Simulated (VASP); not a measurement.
Wanted: the native input for a VASP 6.6.1 run.

```
Task                   : single point
Functional             : r2SCAN
Potentials or basis    : VASP PAW PBE potentials, release 64 (Al, Ga_d, N)
Cutoff                 : 520 eV
k mesh                 : 6 × 6 × 6
Occupations            : gaussian, width 0.05 eV
Spin                   : no spin polarisation
Dipole correction      : no
Further INCAR settings : ALGO = Normal; EDIFF = 1e-06; NBANDS = 41
```

AlGa3N4:

```xyz
8
Lattice="4.4717 0.0000 0.0000 0.0000 4.4717 0.0000 0.0000 0.0000 4.4717" Properties=species:S:1:pos:R:3 pbc="T T T"
Al    0.0000    0.0000    0.0000
Ga    2.2358    2.2358    0.0250
Ga    2.2358    0.0000    2.2358
Ga    0.0000    2.2358    2.2358
N     3.3793    3.3793    1.0924
N     3.3793    1.0924    3.3793
N     1.0924    3.3793    3.3793
N     1.0924    1.0924    1.0924
```

This cell differs from its parent crystal: atom 2 (Ga) moved +0.025 Å along Cartesian [0 0 1].

These files were run (other wordings do the same):

POSCAR

```
AlGa3N4
1.0
    4.4716853600      0.0000000000      0.0000000000
    0.0000000000      4.4716853600      0.0000000000
    0.0000000000      0.0000000000      4.4716853600
Al Ga N
1 3 4
Direct
    0.0000000000      0.0000000000      0.0000000000
    0.5000000000      0.5000000000      0.0055907332
    0.5000000000      0.0000000000      0.5000000000
    0.0000000000      0.5000000000      0.5000000000
    0.7557144200      0.7557144200      0.2442855800
    0.7557144200      0.2442855800      0.7557144200
    0.2442855800      0.7557144200      0.7557144200
    0.2442855800      0.2442855800      0.2442855800
```

INCAR.step1

```
SYSTEM = AlGa3N4
PREC = Accurate
ENCUT = 520
ISMEAR = 0
SIGMA = 0.05
LREAL = .FALSE.
LASPH = .TRUE.
NELM = 80
NBANDS = 41
GGA = PE
ALGO = Normal
EDIFF = 1E-4
LWAVE = .TRUE.
LCHARG = .FALSE.
```

INCAR.step2

```
SYSTEM = AlGa3N4
PREC = Accurate
ENCUT = 520
EDIFF = 1E-6
ISMEAR = 0
SIGMA = 0.05
LREAL = .FALSE.
LASPH = .TRUE.
NELM = 80
ALGO = Normal
ISIF = 2
LWAVE = .FALSE.
LCHARG = .FALSE.
METAGGA = R2SCAN
LMIXTAU = .TRUE.
NBANDS = 41
ISTART = 1
```

KPOINTS

```
regular mesh
0
G
  6 6 6
  0 0 0
```

Potentials or basis: VASP PAW PBE potentials, release 64 (Al, Ga_d, N).

Launch:

```sh
$ cat potpaw_PBE.64/Al/POTCAR potpaw_PBE.64/Ga_d/POTCAR potpaw_PBE.64/N/POTCAR > POTCAR
$ cp INCAR.step1 INCAR
$ mpirun -np 1 vasp_std > vasp.out
$ cp INCAR.step2 INCAR
$ mpirun -np 1 vasp_std > vasp.out
```

It gave:

```
Pressure               : -0.2 GPa
Largest force          : 0.459 eV/Å
Band gap on the k mesh : 2.78 eV
```

Caveat: the cell differs from its parent crystal (atom 2 (Ga) moved +0.025 Å along Cartesian [0 0 1]); the PAW data sets were made with another functional, which shifts forces and pressure a little.

It took 4.1 min on 1 thread of Intel(R) Xeon(R) 6975P-C (Granite Rapids), on a shared host, peak memory 0.31 GiB.
